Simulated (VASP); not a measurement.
# Ca3PbN (Pm-3m) in VASP: notebook, part 2 of 2

VASP 6.6.1. Earlier steps stand in the parts before.

## 4. Single point, LDA

File INCAR:

```
SYSTEM = Ca3PbN
  ALGO = Normal
  EDIFF = 1E-6
  ENCUT = 600
  GGA_COMPAT = .FALSE.
  ISIF = 2
  ISMEAR = 1
  LASPH = .TRUE.
  LCHARG = .FALSE.
  LREAL = .FALSE.
  LWAVE = .FALSE.
  NBANDS = 32
  NELM = 120
  PREC = Accurate
  SIGMA = 0.15
```

File KPOINTS:

```
k-points
0
G
  4 4 4
  0 0 0
```

File POSCAR:

```
Ca3PbN
1.0
    5.9539870000      0.0000000000      0.0000000000
    0.0000000000      5.9539870000      0.0000000000
    0.0000000000      0.0000000000      5.9539870000
Ca Pb N
3 1 1
Direct
    0.5000000000      0.5000000000      0.0000000000
    0.5000000000      0.0000000000      0.5000000000
    0.0000000000      0.5000000000      0.5000000000
    0.5000000000      0.5000000000      0.5000000000
    0.0000000000      0.0000000000      0.0000000000
```

Potentials or basis: VASP PAW LDA potentials, release 64 (Ca_sv, Pb_d, N).

Launch:

```sh
cat potpaw_LDA.64/Ca_sv/POTCAR potpaw_LDA.64/Pb_d/POTCAR potpaw_LDA.64/N/POTCAR > POTCAR
mpirun -np 1 vasp_std > vasp.out
```

OUTCAR:

```text
SYSTEM = Ca3PbN
   EDIFF = 1E-6
   ENCUT = 600
   ISIF = 2
   ISMEAR = 1
   LASPH = .TRUE.
   LREAL = .FALSE.
   NELM = 120
   PREC = Accurate

 ion  position               nearest neighbor table
   1  0.500  0.500  0.000-   4 2.98   4 2.98
   2  0.500  0.000  0.500-   4 2.98   4 2.98
   3  0.000  0.500  0.500-   4 2.98   4 2.98
   4  0.500  0.500  0.500-   1 2.98   2 2.98   3 2.98   1 2.98   2 2.98   3 2.98
   5  0.000  0.000  0.000-

  LATTYP: Found a simple cubic cell.
 ALAT       =     5.9539870000

  Lattice vectors:

 A1 = (   5.9539870000,   0.0000000000,   0.0000000000)
 A2 = (   0.0000000000,   5.9539870000,   0.0000000000)
 A3 = (   0.0000000000,   0.0000000000,   5.9539870000)

Analysis of symmetry for initial positions (statically):
=====================================================================
 Subroutine PRICEL returns:
 Original cell was already a primitive cell.

 Routine SETGRP: Setting up the symmetry group for a
 simple cubic supercell.

 Subroutine GETGRP returns: Found 48 space group operations
 (whereof 48 operations were pure point group operations)
 out of a pool of 48 trial point group operations.

The static configuration has the point symmetry O_h .

Analysis of symmetry for dynamics (positions and initial velocities):
=====================================================================
 Subroutine PRICEL returns:
 Original cell was already a primitive cell.

 Routine SETGRP: Setting up the symmetry group for a
 simple cubic supercell.

 Subroutine GETGRP returns: Found 48 space group operations
 (whereof 48 operations were pure point group operations)
 out of a pool of 48 trial point group operations.
[... 106 lines left out ...]
   EFERMI =   0.00;   METHOD = LEGACY
   ISMEAR =     1;   SIGMA  =   0.15  broadening in eV -4-tet -1-fermi 0-gaus
   EFERMI_NEDOS =   21; number of points for ismear=-14 and -15
   IALGO  =     38    algorithm
   IMIX   =      4    mixing-type and parameters
     AMIX     =   0.40;   BMIX     =  1.00
     AMIX_MAG =   1.60;   BMIX_MAG =  1.00
  volume/ion in A,a.u.               =      42.21       284.87
  Fermi-wavevector in a.u.,A,eV,Ry     =   1.006157  1.901361 13.773877  1.012351
  Thomas-Fermi vector in A             =   2.138881
   LORBIT       =      0    0 simple, 1 ext, 2 COOP (PROOUT), +10 PAW based schemes
   GGA     = CA    functional components
   LHFCALC =     F    Hartree Fock is set to
   AEXX    =    0.0000 exact exchange contribution
   IVDW    =     0    specifies the selected vdW correction
   LEPSILON=     F    determine dielectric tensor
   LRPA    =     F    only Hartree local field effects (RPA)
 non-spin polarized calculation
 Methfessel and Paxton  Order N= 1 SIGMA  =   0.15
  energy-cutoff  :      600.00
  volume of cell :      211.07
 maximum number of plane-waves:      7088
 NGX is ok and might be reduce to    48

 number of electron      49.0000001 magnetization

 Free energy of the ion-electron system (eV)
  ---------------------------------------------------
  ext. energy  EPLUGINS =         0.00000000
  ---------------------------------------------------
  free energy    TOTEN  =       -15.13406234 eV

  energy without entropy =      -15.13055762  energy(sigma->0) =      -15.13289410

 E-fermi :   0.7714     XC(G=0):  -7.4733

 val. band max:        0.7567025816   @ k =   0.2500   0.2500   0.0000
 cond. band min:       0.8557014662   @ k =   0.2500   0.2500   0.0000
 fundamental gap:      0.0989988846
 Fermi energy:         0.7714470270

 k-point     1 :       0.0000    0.0000    0.0000
  band No.  band energies     occupation
      1     -40.6933      2.00000
      2     -40.6878      2.00000
      3     -40.6878      2.00000
      4     -22.0175      2.00000
      5     -22.0175      2.00000
      6     -22.0175      2.00000
[... 339 lines left out ...]
     31       3.0921     -0.00000
     32       3.0923     -0.00000

------------------------ aborting loop because EDIFF is reached ----------------------------------------

  FORCE on cell =-STRESS in cart. coord.  units (eV):
  Direction    XX          YY          ZZ          XY          YZ          ZX
  --------------------------------------------------------------------------------------
  -------------------------------------------------------------------------------------
  Total       -3.4195103     -3.4195103     -3.4195103      0.0000000     -0.0000000      0.0000000
  in kB      -25.9567820    -25.9567820    -25.9567820      0.0000000     -0.0000000      0.0000000
  external PRESSURE =     -25.9567820 kB  Pullay stress =       0.0000000 kB

 VOLUME and BASIS-vectors are now :
 -----------------------------------------------------------------------------
  energy-cutoff  :      600.00
  volume of cell :      211.07
      direct lattice vectors                 reciprocal lattice vectors
     5.953987000  0.000000000  0.000000000     0.167954683  0.000000000  0.000000000
     0.000000000  5.953987000  0.000000000     0.000000000  0.167954683  0.000000000
     0.000000000  0.000000000  5.953987000     0.000000000  0.000000000  0.167954683

 POSITION                                       TOTAL-FORCE (eV/Angst)
 -----------------------------------------------------------------------------------
      2.97699      2.97699      0.00000         0.000000      0.000000      0.000000
      2.97699      0.00000      2.97699         0.000000      0.000000      0.000000
      0.00000      2.97699      2.97699         0.000000      0.000000      0.000000
      2.97699      2.97699      2.97699         0.000000      0.000000      0.000000
      0.00000      0.00000      0.00000         0.000000      0.000000      0.000000
 -----------------------------------------------------------------------------------
    total drift:                                0.000000     -0.000000     -0.000000

  FREE ENERGIE OF THE ION-ELECTRON SYSTEM (eV)
  ---------------------------------------------------
  free  energy   TOTEN  =       -15.1340623400 eV

  energy  without entropy=      -15.1305576175  energy(sigma->0) =      -15.13289410
```

Run time: 73 s. Hardware: 1 thread of Intel Xeon 8481C, shared host; peak memory 0.3 GiB.

Results:

| Property | Result |
| --- | --- |
| Free energy | -15.1341 eV |
| Pressure | -2.6 GPa |
| Band gap on the k mesh | zero (an odd number of electrons rules out a gap without spin polarisation) |

Levels at points of the mesh, in eV from the Fermi level:
| k point | band 23 | band 24 | band 25 | band 26 | band 27 | band 28 |
| --- | --- | --- | --- | --- | --- | --- |
| (0.00, 0.00, 0.00) | -0.43 | 0.35 | 0.35 | 0.35 | 1.14 | 1.14 |
| (0.50, 0.00, 0.00) | -0.56 | -0.11 | -0.11 | 1.32 | 1.49 | 1.57 |
| (0.50, 0.50, 0.00) | -0.10 | -0.10 | -0.08 | 1.26 | 1.90 | 1.94 |
| (0.50, 0.50, 0.50) | -0.36 | -0.36 | -0.36 | 1.67 | 2.20 | 2.20 |

Caveat: spin-orbit coupling is left out, which moves the levels of the heavy elements.

The gap in the log of VASP goes by the Fermi energy; the results here count the filled bands.